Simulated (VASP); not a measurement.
# GaAs in VASP: a series of runs, part 2 of 2

VASP 6.6.1.

### Step 4. Single point, PBEsol, non-collinear spin, zero start, spin-orbit coupling (atom 1 moved by [-0.01, -0.01, -0.01] A)

File INCAR:

```
PREC = Accurate
ENCUT = 520
EDIFF = 1E-7
ISMEAR = -1
SIGMA = 0.01
LREAL = False
LASPH = True
NELM = 150
ALGO = Normal
ISIF = 2
LWAVE = False
LCHARG = True
MAGMOM = 0 0 0 0 0 0
LORBIT = 11
LSORBIT = True
GGA_COMPAT = False
LORBMOM = True
GGA = PS
LVHAR = True
NBANDS = 30
```

File KPOINTS:

```
Automatic mesh
0
Gamma
  8 8 8
```

File POSCAR:

```
GaAs
1.0
    0.0000000000      2.8290523326      2.8290523326
    2.8290523326      0.0000000000      2.8290523326
    2.8290523326      2.8290523326      0.0000000000
Ga As
1 1
Direct
   -0.0017673763     -0.0017673763     -0.0017673763
    0.7500000000      0.7500000000      0.7500000000
```

Potentials or basis: VASP PAW PBE potentials, release 64 (Ga_d, As).

Started as:

```sh
> cat potpaw_PBE.64/Ga_d/POTCAR potpaw_PBE.64/As/POTCAR > POTCAR
> mpirun -np 1 vasp_ncl > vasp.out
```

OUTCAR:

```text
PREC = Accurate
   ENCUT = 520
   EDIFF = 1E-7
   ISMEAR = -1
   LREAL = False
   LASPH = True
   NELM = 150
   ISIF = 2
   LORBIT = 11
   LSORBIT = True
   GGA = PS

 ion  position               nearest neighbor table
   1  0.998  0.998  0.998-   2 2.43   2 2.46   2 2.46   2 2.46
   2  0.750  0.750  0.750-   1 2.43   1 2.46   1 2.46   1 2.46

  LATTYP: Found a face centered cubic cell.
 ALAT       =     5.6581046652

  Lattice vectors:

 A1 = (   0.0000000000,   2.8290523326,   2.8290523326)
 A2 = (   2.8290523326,   0.0000000000,   2.8290523326)
 A3 = (   2.8290523326,   2.8290523326,   0.0000000000)

Analysis of symmetry for initial positions (statically):
=====================================================================
 Subroutine PRICEL returns:
 Original cell was already a primitive cell.

 Routine SETGRP: Setting up the symmetry group for a
 face centered cubic supercell.

 Subroutine GETGRP returns: Found  6 space group operations
[... 1056 lines left out ...]
     0.0000000     0.0000000     0.0000000     0.0000000     0.0000000     0.0000000     0.0000000
     0.0000000     0.0000000     0.0000000     0.0000000     0.0000000     0.0000000     0.0000000
     0.0000000     0.0000000     0.0000000     0.0000000     0.0000000     0.0000000     0.0000000
     0.0000000     0.0000000     0.0000000     0.0000000     0.0000000     0.0000000     0.0000000
     0.0000000     0.0000000     0.0000000     0.0000000     0.0000000     0.0000000     0.0000000
     0.0000000     0.0000000     0.0000000     0.0000000     0.0000000     0.0000000     0.0000000
     0.0000000     0.0000000     0.0000000     0.0000000     0.0000000     0.0000000     0.0000000

 Ion:    2  E_soc:     -0.0240463
 l=   1
     0.0000000    -0.0040002    -0.0040002
    -0.0040002     0.0000000    -0.0040002
    -0.0040002    -0.0040002     0.0000000
 l=   2
     0.0000000    -0.0000036     0.0000000    -0.0000036    -0.0000039
    -0.0000036     0.0000000    -0.0000029    -0.0000036    -0.0000010
     0.0000000    -0.0000029     0.0000000    -0.0000029     0.0000000
    -0.0000036    -0.0000036    -0.0000029     0.0000000    -0.0000010
    -0.0000039    -0.0000010     0.0000000    -0.0000010     0.0000000
 l=   3
     0.0000000     0.0000000     0.0000000     0.0000000     0.0000000     0.0000000     0.0000000
     0.0000000     0.0000000     0.0000000     0.0000000     0.0000000     0.0000000     0.0000000
     0.0000000     0.0000000     0.0000000     0.0000000     0.0000000     0.0000000     0.0000000
     0.0000000     0.0000000     0.0000000     0.0000000     0.0000000     0.0000000     0.0000000
     0.0000000     0.0000000     0.0000000     0.0000000     0.0000000     0.0000000     0.0000000
     0.0000000     0.0000000     0.0000000     0.0000000     0.0000000     0.0000000     0.0000000
     0.0000000     0.0000000     0.0000000     0.0000000     0.0000000     0.0000000     0.0000000

 total charge

# of ion       s       p       d       tot
------------------------------------------
    1        0.883   0.801   9.994  11.678
    2        1.212   1.590   0.031   2.832
--------------------------------------------------
tot          2.095   2.391  10.025  14.510

 magnetization (x)

# of ion       s       p       d       tot
------------------------------------------
    1        0.000   0.000   0.000   0.000
    2        0.000   0.000   0.000   0.000
--------------------------------------------------
tot          0.000   0.000   0.000   0.000

 magnetization (y)

# of ion       s       p       d       tot
------------------------------------------
    1       -0.000   0.000   0.000  -0.000
    2        0.000   0.000  -0.000   0.000
--------------------------------------------------
tot         -0.000   0.000  -0.000  -0.000

 magnetization (z)

# of ion       s       p       d       tot
------------------------------------------
    1        0.000   0.000   0.000   0.000
    2        0.000   0.000   0.000   0.000
--------------------------------------------------
tot          0.000   0.000   0.000   0.000
```

OSZICAR:

```text
N       E                     dE             d eps       ncg     rms          rms(c)
DAV:   1     0.130504358826E+03    0.13050E+03   -0.83266E+03  7904   0.168E+03
DAV:   2     0.809605845990E+01   -0.12241E+03   -0.11554E+03  7534   0.441E+02
DAV:   3    -0.872409854165E+01   -0.16820E+02   -0.16594E+02  8488   0.116E+02
DAV:   4    -0.929411894052E+01   -0.57002E+00   -0.56886E+00  8634   0.230E+01
DAV:   5    -0.930394068619E+01   -0.98217E-02   -0.98204E-02  8138   0.298E+00    0.294E+00
DAV:   6    -0.913577562110E+01    0.16817E+00   -0.20031E-01 10736   0.987E+00    0.168E+00
DAV:   7    -0.910529033653E+01    0.30485E-01   -0.91613E-02  9640   0.257E+00    0.542E-01
DAV:   8    -0.910382169976E+01    0.14686E-02   -0.15501E-02  9204   0.192E+00    0.141E-01
DAV:   9    -0.910387712071E+01   -0.55421E-04   -0.17937E-03  9518   0.870E-01    0.637E-02
DAV:  10    -0.910390168284E+01   -0.24562E-04   -0.22070E-04  8330   0.139E-01    0.267E-02
DAV:  11    -0.910391373462E+01   -0.12052E-04   -0.23362E-05 10362   0.647E-02    0.132E-02
DAV:  12    -0.910392353016E+01   -0.97955E-05   -0.13281E-05  7990   0.276E-02    0.472E-03
DAV:  13    -0.910392355011E+01   -0.19958E-07   -0.42394E-07  8312   0.751E-03
   1 F= -.91039236E+01 E0= -.91039235E+01  d E =-.401125E-09  mag=     0.0000    -0.0000     0.0000
```

Run time: 4.4 min. Hardware: 1 thread of Intel Xeon Platinum 8375C at 2.90GHz (Ice Lake), shared host; peak memory 0.43 GiB.

What came out:

```
Free energy                                           : -9.1039 eV
Pressure                                              : 0.2 GPa
Largest force                                         : 0.164 eV/Å
Net moment                                            : 0.00 μB per cell
Valence electrons inside the program's atomic spheres : Ga 11.68; As 2.83
```

Forces in eV/Å, atoms in the order of the input:
```
Ga   0.095  0.095  0.095
As  -0.095 -0.095 -0.095
```

Moments on the atoms (μB; x, y, z):
```
Ga  0.00 0.00 0.00
As  0.00 0.00 0.00
```

Caveat: the cell differs from its parent crystal (atom 1 moved by [-0.01, -0.01, -0.01] A); the PAW data sets were made with another functional, which shifts forces and pressure a little.

### Step 5. The runs side by side

| cell | pressure (GPa) | moment (μB) |
| --- | --- | --- |
| a = 3.991, b = 3.991, c = 4.001 Å, angles 59.9, 59.9, 60.2°, 2 atoms, atomic positions A | 0.5 | 0.00 |
| a = 4.011, b = 4.011, c = 4.001 Å, angles 60.1, 60.1, 59.8°, 2 atoms, atomic positions A | -0.2 | 0.00 |
| a = 4.001 Å, angles 60.0°, 2 atoms, atomic positions B | 0.2 | 0.00 |

Alike in all rows: task single point; level PBEsol; potentials or basis VASP PAW PBE potentials, release 64 (Ga_d, As); spin non-collinear, zero start, SOC; k mesh 8 × 8 × 8; cutoff (eV) 520; smearing fermi-dirac 0.01 eV.

Caveats: the PAW data sets were made with another functional, which shifts forces and pressure a little.

Absolute energies hang on the potentials; compare differences alone.
